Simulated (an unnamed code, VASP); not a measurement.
One calculation of WO, two programs

```
CELL_PARAMETERS angstrom
3.07577 0.00000 0.00000
0.00000 3.07577 0.00000
0.00000 0.00000 3.07577
ATOMIC_POSITIONS crystal
W 0.00000 0.00000 0.00000
O 0.50000 0.50000 0.50000
```

Alike in both runs: functional PBE; k mesh 14 × 14 × 14; occupations gaussian, width 0.1 eV; collinear spin; Hubbard terms W d U = 6.2 eV.

The unnamed code relaxed the structure, and its values are those at the end. VASP's run is a single point on that final structure, the one shown.

```csv
,VASP,unnamed code
version,VASP 6.6.1,unnamed code
potentials or method,"VASP PAW PBE potentials, release 64 (W_sv, O)","scalar-relativistic, plane waves, PAW"
plane-wave cutoff (eV),520,420
valence electrons in the cell,20,20
```

```csv
,VASP,unnamed code,unnamed code less VASP
gap on the k mesh at the Fermi level (eV),none,none,-
pressure (GPa),-24.2,0.0,+24.25
net moment per atom (μB),0.68,1.99,+1.308
size of the moment on the site where the two differ most (μB),1.13,3.00,+1.873
```

The net moments are unlike, so the other rows may belong to different states. Site moments also hang on the region over which each program counts them. The programs project onto different local orbitals, so the same U acts differently, and such runs can settle in different states. A gap of «none» marks a metal or a gap that the smearing closes. The unnamed code's warnings: filled band counts differ across k points.

Neither program's run includes spin-orbit coupling.

Run times:

|  | unnamed code | VASP |
| --- | --- | --- |
| wall time | 151 s | not given |
| run on | 1 thread | 1 core |
| processor | Intel Xeon at 2.5 GHz (Skylake/Cascade Lake) | Intel Xeon Platinum 8259CL (Skylake/Cascade Lake) |
| launch command | `dft run input.yaml --threads 1 --pin off --max-ram 2560MiB --backend cpu --events-out ev --progress --plain --runs-dir out` | `mpirun -np 1 vasp_std > vasp.out` |

Each run was timed once on a shared host, so it is rough. The unnamed code's time covers its whole relaxation, of 8 steps. The unnamed code was a development build. These times show the scale of the cost.
